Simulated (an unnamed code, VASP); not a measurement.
**Two plane-wave programs on CdS**

The input INCAR:

```
SYSTEM = CdS
ALGO = Normal
EDIFF = 1E-6
ENCUT = 500
GGA = CA
GGA_COMPAT = .False.
ISIF = 2
ISMEAR = 0
LASPH = .True.
LCHARG = .False.
LREAL = .False.
LWAVE = .False.
NBANDS = 16
NELM = 120
PREC = Accurate
SIGMA = 0.02
```

Contents of KPOINTS:

```
k-points
0
Gamma
  8 8 8
  0 0 0
```

Contents of POSCAR:

```
CdS
1.0
    0.0000000000      2.8782482513      2.8782482513
    2.8782482513      0.0000000000      2.8782482513
    2.8782482513      2.8782482513      0.0000000000
Cd S
1 1
Direct
    0.0000000000      0.0000000000      0.0000000000
    0.2500000000      0.2500000000      0.2500000000
```

Input for the unnamed code:

```yaml
crystal:
  lattice:
    - [0.0, 2.8782482531, 2.8782482531]
    - [2.8782482531, 0.0, 2.8782482531]
    - [2.8782482531, 2.8782482531, 0.0]
  atoms:
    - { symbol: Cd, position: [0.0, 0.0, 0.0] }
    - { symbol: S, position: [0.25, 0.25, 0.25] }
basis:
  ecutwfc: 420
kpoints:
  mp_grid: { grid: [8, 8, 8] }
  band_path:
    path:
      - [[0.0, 0.0, 0.0], [-0.5, -0.5, 0.0], [-0.375, -0.375, 0.25]]
      - [[-0.375, 0.0, 0.375], [0.0, 0.0, 0.0], [0.0, 0.0, 0.5], [-0.5, -0.25, 0.25], [-0.5, -0.5, 0.0]]
    npoints: 10
hamiltonian:
  xc: lda
  pseudopotentials: { kind: paw, paw: { folder: soft_1 } }
scf:
  occupations: { method: gaussian, width: 0.02 }
  n_extra_bands: 7
output:
  forces: true
  stress: true
  eigenvalues: true
```

Alike in both runs: task single point; functional LDA; k mesh 8 × 8 × 8; occupations gaussian, width 0.02 eV; no spin polarisation.

|  | VASP | unnamed code |
| --- | --- | --- |
| version | VASP 6.6.1 | unnamed code |
| potentials or method | VASP PAW LDA potentials, release 64 (Cd, S), cutoff 500 eV | scalar-relativistic, plane waves, PAW |
| valence electrons in the cell | 18 | 26 |

The unnamed code gave:

```
gap on the k mesh at the Fermi level (eV) : 0.95
least direct gap on the mesh (eV)         : 0.95
pressure (GPa)                            : 0.0
```

Question: Estimate VASP's values.

Answer: gap on the k mesh at the Fermi level (eV): 0.98; least direct gap on the mesh (eV): 0.98; pressure (GPa): 0.6.

LDA's correlation is that of Perdew and Zunger in VASP and of Perdew and Wang (1992) in the unnamed code. VASP's potentials hold 18 valence electrons a cell and the unnamed code's 26, so a difference there can come from the potentials and not from the codes.

How long it took:

- unnamed code: 1.9 s of wall time on 2 threads of an AMD EPYC 7R13 (Zen 3), started by `dft run input.yaml --threads 2 --pin off --max-ram 22528MiB --backend cpu --events-out ev --progress --plain --runs-dir out`.

Each run was timed once on a host shared with other jobs, which can slow it. A time includes anything else that the run computed. The unnamed code was a development build.
